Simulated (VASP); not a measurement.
Write the native input for VASP 6.6.1 that does the following.

```yaml
Task: single point
Functional: PBE
Potentials_or_basis: VASP PAW PBE potentials, release 64 (Ba_sv, Er_3), 4f in core
Cutoff: 500 eV
k_mesh: 3 × 3 × 3
Occupations: gaussian, width 0.2 eV
Spin: no spin polarisation
Dipole_correction: no
Further_INCAR_settings: ALGO = Normal; EDIFF = 1e-06; NBANDS = 32
```

The structure of Ba4Er lies in POSCAR:

```
Ba4Er
1.0
    6.2077199953      0.0000000000      0.0000000000
    0.0000000000      6.2077199953      0.0000000000
    0.0000000000      0.0000000000      8.4663276440
Ba Er
4 1
Direct
    0.0000000000      0.5000000000      0.2511526855
    0.5000000000      0.0000000000      0.2511526855
    0.0000000000      0.5000000000      0.7488473145
    0.5000000000      0.0000000000      0.7488473145
    0.5000000000      0.5000000000      0.0000000000
```

The cell was generated, and may not be a known phase.

The input as run:

INCAR

```
PREC = Accurate
ENCUT = 500
EDIFF = 1E-6
ISMEAR = 0
SIGMA = 0.2
LREAL = False
LASPH = True
NELM = 200
ALGO = Normal
ISIF = 2
LWAVE = False
LCHARG = True
GGA = PE
LELF = True
LVHAR = True
NBANDS = 32
GGA_COMPAT = False
LMAXMIX = 6
```

KPOINTS

```
regular mesh
0
Gamma
  3 3 3
```

Potentials or basis: VASP PAW PBE potentials, release 64 (Ba_sv, Er_3), 4f in core.

Run with:

```console
$ cat potpaw_PBE.64/Ba_sv/POTCAR potpaw_PBE.64/Er_3/POTCAR > POTCAR
$ mpirun -np 1 vasp_std > vasp.out
```

It gave:

The pressure is 0.1 GPa and the largest force is 0.024 eV/Å. The band gap on the k mesh is zero (an odd number of electrons rules out a gap without spin polarisation).

Caveat: spin-orbit coupling is left out, which moves the levels of the heavy elements; the 4f electrons are frozen in the core, so they carry no moment and show no levels.

Wall time 62 s on 1 thread of AMD EPYC 9R45 96-Core Processor (Zen 5) (shared host), peak memory 0.34 GiB.
